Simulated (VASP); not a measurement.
# P (Im-3m) in VASP: a series of runs, part 3 of 3

VASP 6.6.1. Earlier steps stand in the parts before.

### 5 Single point, PBEsol+D3(BJ)

This run uses another cell than the first one, of 7.56 Å³/atom.

INCAR reads:

```
PREC     = Accurate       # precision mode
ENCUT    = 500            # plane-wave cutoff, eV
EDIFF    = 1E-6           # SCF threshold, eV
ISMEAR   = 0              # smearing method
SIGMA    = 0.1            # smearing width, eV
LREAL    = F              # projectors in reciprocal space
LASPH    = T              # aspherical terms in the spheres
NELM     = 120            # most SCF steps
ALGO     = Normal         # electronic algorithm
ISIF     = 2              # what is computed and relaxed
LWAVE    = F              # write WAVECAR
LCHARG   = F              # write CHGCAR
GGA      = PS             # functional
IVDW     = 12             # dispersion correction
NBANDS   = 8              # bands
GGA_COMPAT= F
```

KPOINTS reads:

```
regular mesh
0
Gamma
  8 8 8
```

POSCAR reads:

```
P
1.0
   -1.2363611612      1.2363611612      1.2363611612
    1.2363611612     -1.2363611612      1.2363611612
    1.2363611612      1.2363611612     -1.2363611612
P
1
Direct
    0.0000000000      0.0000000000      0.0000000000
```

Potentials or basis: VASP PAW PBE potentials, release 64 (P).

On the command line:

```console
$ cat potpaw_PBE.64/P/POTCAR > POTCAR
$ mpirun -np 1 vasp_std > vasp.out
```

OUTCAR:

```text
PREC = Accurate
   ENCUT = 500
   EDIFF = 1E-6
   ISMEAR = 0
   LREAL = F
   LASPH = T
   NELM = 120
   ISIF = 2
   GGA = PS
   IVDW = 12
 IVDW          = 12

 ion  position               nearest neighbor table
   1  0.000  0.000  0.000-

  LATTYP: Found a body centered cubic cell.
 ALAT       =     2.4727223224

  Lattice vectors:

 A1 = (  -1.2363611612,   1.2363611612,   1.2363611612)
 A2 = (   1.2363611612,  -1.2363611612,   1.2363611612)
 A3 = (   1.2363611612,   1.2363611612,  -1.2363611612)

Analysis of symmetry for initial positions (statically):
=====================================================================
 Subroutine PRICEL returns:
 Original cell was already a primitive cell.

 Routine SETGRP: Setting up the symmetry group for a
 body centered cubic supercell.

 Subroutine GETGRP returns: Found 48 space group operations
 (whereof 48 operations were pure point group operations)
 out of a pool of 48 trial point group operations.

The static configuration has the point symmetry O_h .

Analysis of symmetry for dynamics (positions and initial velocities):
=====================================================================
 Subroutine PRICEL returns:
 Original cell was already a primitive cell.

 Routine SETGRP: Setting up the symmetry group for a
 body centered cubic supercell.

 Subroutine GETGRP returns: Found 48 space group operations
 (whereof 48 operations were pure point group operations)
 out of a pool of 48 trial point group operations.

The dynamic configuration has the point symmetry O_h .

 Subroutine INISYM returns: Found 48 space group operations
 (whereof 48 operations are pure point group operations),
 and found     1 'primitive' translations

----------------------------------------------------------------------------------------

                                     Primitive cell

  volume of cell :       7.5596

  direct lattice vectors                    reciprocal lattice vectors
    -1.236361161  1.236361161  1.236361161     0.000000000  0.404412574  0.404412574
     1.236361161 -1.236361161  1.236361161     0.404412574  0.000000000  0.404412574
     1.236361161  1.236361161 -1.236361161     0.404412574  0.404412574  0.000000000

  length of vectors
     2.141440348  2.141440348  2.141440348     0.571925747  0.571925747  0.571925747

  position of ions in fractional coordinates (direct lattice)
     0.000000000  0.000000000  0.000000000

  ion indices of the primitive-cell ions
   primitive index   ion index
                 1           1

----------------------------------------------------------------------------------------

 KPOINTS: regular mesh

Automatic generation of k-mesh.
 Grid dimensions read from file:
 generate k-points for:    8    8    8

 Generating k-lattice:

  Cartesian coordinates                     Fractional coordinates (reciprocal lattice)
     0.000000000  0.050551572  0.050551572     0.125000000  0.000000000  0.000000000
     0.050551572  0.000000000  0.050551572     0.000000000  0.125000000  0.000000000
     0.050551572  0.050551572  0.000000000     0.000000000  0.000000000  0.125000000

  Length of vectors
     0.071490718  0.071490718  0.071490718

  Shift w.r.t. Gamma in fractional coordinates (k-lattice)
     0.000000000  0.000000000  0.000000000

 Subroutine IBZKPT returns following result:
 ===========================================

 Found     29 irreducible k-points:

 Following reciprocal coordinates:
            Coordinates               Weight
  0.000000  0.000000  0.000000      1.000000
  0.125000  0.000000  0.000000     12.000000
  0.250000  0.000000  0.000000     12.000000
  0.375000  0.000000  0.000000     12.000000
  0.500000  0.000000  0.000000      6.000000
  0.125000  0.125000  0.000000     24.000000
[... 16 lines left out ...]
 -0.250000  0.250000  0.250000      6.000000
 -0.375000  0.375000  0.250000     24.000000
 [... further k-points ...]
   k-points           NKPTS =     29   k-points in BZ     NKDIM =     29   number of bands    NBANDS=      8
   number of dos      NEDOS =    301   number of ions     NIONS =      1
   total plane-waves  NPLWV =   4096
   dimension x,y,z NGX =    16 NGY =   16 NGZ =   16
   dimension x,y,z NGXF=    32 NGYF=   32 NGZF=   32
   ions per type =               1
   NGX,Y,Z   is equivalent  to a cutoff of  12.42, 12.42, 12.42 a.u.
   NGXF,Y,Z  is equivalent  to a cutoff of  24.84, 24.84, 24.84 a.u.
 SYSTEM =  unknown system
   PREC   = accura    normal or accurate (medium, high low for compatibility)
   ISTART =      0    job   : 0-new  1-cont  2-samecut
   ICHARG =      2    charge: 1-file 2-atom 10-const
   ISPIN  =      1    spin polarized calculation?
   LNONCOLLINEAR =      F non collinear calculations
   LSORBIT =      F    spin-orbit coupling
   LASPH  =      T    aspherical Exc in radial PAW
   ENCUT  =  500.0 eV  36.75 Ry    6.06 a.u.   3.90  3.90  3.90*2*pi/ulx,y,z
   NELM   =    120;   NELMIN=  2; NELMDL= -5     # of ELM steps
   EDIFF  = 0.1E-05   stopping-criterion for ELM
   LREAL  =      F    real-space projection
   EDIFFG = 0.1E-04   stopping-criterion for IOM
   NSW    =      0    number of steps for IOM
   IBRION =     -1    ionic relax: 0-MD 1-quasi-New 2-CG
   NFREE  =      0    steps in history (QN), initial steepest desc. (CG)
   ISIF   =      2    stress and relaxation
   ISYM   =      2    0-nonsym 1-usesym 2-fastsym
   POTIM  = 0.5000    time-step for ionic-motion
   TEBEG  =    0.0;   TEEND  =   0.0 temperature during run
   PSTRESS=    0.0 pullay stress
   NELECT =       5.0000    total number of electrons
   NUPDOWN=      -1.0000    fix difference up-down
   EMIN   =  10.00;   EMAX   =-10.00  energy-range for DOS
   EFERMI =   0.00;   METHOD = LEGACY
   ISMEAR =     0;   SIGMA  =   0.10  broadening in eV -4-tet -1-fermi 0-gaus
   EFERMI_NEDOS =   21; number of points for ismear=-14 and -15
   IALGO  =     38    algorithm
   IMIX   =      4    mixing-type and parameters
     AMIX     =   0.40;   BMIX     =  1.00
     AMIX_MAG =   1.60;   BMIX_MAG =  1.00
  volume/ion in A,a.u.               =       7.56        51.01
  Fermi-wavevector in a.u.,A,eV,Ry     =   1.426372  2.695452 27.681559  2.034537
  Thomas-Fermi vector in A             =   2.546656
   LORBIT       =      0    0 simple, 1 ext, 2 COOP (PROOUT), +10 PAW based schemes
   GGA     = PS    functional components
   LHFCALC =     F    Hartree Fock is set to
   AEXX    =    0.0000 exact exchange contribution
   IVDW    =    12    specifies the selected vdW correction
   LEPSILON=     F    determine dielectric tensor
   LRPA    =     F    only Hartree local field effects (RPA)
 non-spin polarized calculation
 Gauss-broadening in eV      SIGMA  =   0.10
  energy-cutoff  :      500.00
  volume of cell :        7.56
 maximum number of plane-waves:       202
   NGX =  7   NGY =  7   NGZ =  7

 number of electron       5.0000000 magnetization

 Free energy of the ion-electron system (eV)
  ---------------------------------------------------
  ext. energy  EPLUGINS =         0.00000000
  ---------------------------------------------------
  free energy    TOTEN  =        -2.67976301 eV

  energy without entropy =       -2.67673686  energy(sigma->0) =       -2.67824993

 E-fermi :  21.8817     XC(G=0): -14.5384

 val. band max:       21.7711766255   @ k =   0.5000   0.5000   0.3750
 cond. band min:      21.8911939825   @ k =   0.2500   0.1250   0.1250
 fundamental gap:      0.1200173570
 Fermi energy:        21.8817449999

 k-point     1 :       0.0000    0.0000    0.0000
  band No.  band energies     occupation
      1      -3.2519      2.00000
      2      35.7491      0.00000
      3      35.7491      0.00000
      4      35.7491      0.00000
      5      37.8194      0.00000
      6      37.8194      0.00000
      7      37.8194      0.00000
      8      41.6081      0.00000
[... 243 lines left out ...]
 k-point    24 :      -0.3750    0.3750    0.2500
  band No.  band energies     occupation
      1       6.0102      2.00000
      2      16.8783      2.00000
      3      20.6230      2.00000
      4      24.8257      0.00000
      5      28.8465      0.00000
      6      38.1139      0.00000
      7      41.3375      0.00000
      8      46.7619      0.00000

 [... further k-points ...]

------------------------ aborting loop because EDIFF is reached ----------------------------------------

 Edisp (eV)   -0.75913

 E8    (eV) :    -0.4515

  FORCE on cell =-STRESS in cart. coord.  units (eV):
  Direction    XX          YY          ZZ          XY          YZ          ZX
  --------------------------------------------------------------------------------------
  -------------------------------------------------------------------------------------
  Total       9.41699     9.41699     9.41699    -0.00000    -0.00000     0.00000
  in kB    1995.84363  1995.84363  1995.84363    -0.00000    -0.00000     0.00000
  external pressure =     1995.84 kB  Pullay stress =        0.00 kB

 VOLUME and BASIS-vectors are now :
 -----------------------------------------------------------------------------
  energy-cutoff  :      500.00
  volume of cell :        7.56
      direct lattice vectors                 reciprocal lattice vectors
    -1.236361161  1.236361161  1.236361161     0.000000000  0.404412574  0.404412574
     1.236361161 -1.236361161  1.236361161     0.404412574  0.000000000  0.404412574
     1.236361161  1.236361161 -1.236361161     0.404412574  0.404412574  0.000000000

 POSITION                                       TOTAL-FORCE (eV/Angst)
 -----------------------------------------------------------------------------------
      0.00000      0.00000      0.00000         0.000000     -0.000000     -0.000000
 -----------------------------------------------------------------------------------
    total drift:                               -0.000000      0.000000      0.000000

  FREE ENERGIE OF THE ION-ELECTRON SYSTEM (eV)
  ---------------------------------------------------
  free  energy   TOTEN  =        -3.4388927165 eV

  energy  without entropy=       -3.4358665664  energy(sigma->0) =       -3.43737964
```

Wall time 3.4 s (1 thread of Intel Xeon (Emerald Rapids), shared host); peak memory 0.12 GiB.

What came out:

* Free energy: -3.4389 eV
* Pressure: 199.6 GPa
* Band gap on the k mesh: zero (an odd number of electrons rules out a gap without spin polarisation)
* Dispersion energy per atom: -0.759 eV

Levels at points of the mesh, in eV from the Fermi level:
| k point | band 1 | band 2 | band 3 | band 4 | band 5 | band 6 | band 7 |
| --- | --- | --- | --- | --- | --- | --- | --- |
| (0.00, 0.00, 0.00) | -25.13 | 13.87 | 13.87 | 13.87 | 15.94 | 15.94 | 15.94 |
| (0.50, 0.00, 0.00) | -14.31 | -13.15 | 5.59 | 6.10 | 9.21 | 11.97 | 26.25 |
| (0.50, 0.50, 0.50) | -4.43 | -4.43 | -4.43 | -2.06 | -2.06 | 2.98 | 33.58 |

Caveat: the k points lie up to 0.45 Å⁻¹ apart, too coarse for converged energies and pressures of a metal; the PAW data sets were made with another functional, which shifts forces and pressure a little; an odd number of electrons without spin polarisation forces a metal; a magnetic or distorted state may lie lower.

### 6 Overview

```tsv
task	cell	k mesh	gap on the mesh (eV)	pressure (GPa)
relaxation of cell and atoms	relaxed to 120 GPa from a = 2.231 Å, angles 109.5°, 1 atom	24 × 24 × 24	none	120.0
relaxation of cell and atoms	relaxed to 200 GPa from a = 2.141 Å, angles 109.5°, 1 atom	24 × 24 × 24	none	200.0
single point	a = 2.568 Å, angles 109.5°, 1 atom	24 × 24 × 24	none	0.2
single point	a = 2.141 Å, angles 109.5°, 1 atom	8 × 8 × 8	none	199.6
```

Alike in all rows: level PBEsol+D3(BJ); potentials or basis VASP PAW PBE potentials, release 64 (P); no spin polarisation; cutoff (eV) 500; smearing gaussian 0.1 eV.

Caveats: some runs use coarse meshes; the PAW data sets were made with another functional, which shifts forces and pressure a little; an odd number of electrons without spin polarisation forces a metal; a magnetic or distorted state may lie lower; the cell is relaxed towards a set pressure, so the run minimises the enthalpy, not the energy (at least some runs).

Absolute energies hang on the potentials; compare differences alone.

The gap in the log of VASP goes by the Fermi energy; the results here count the filled bands.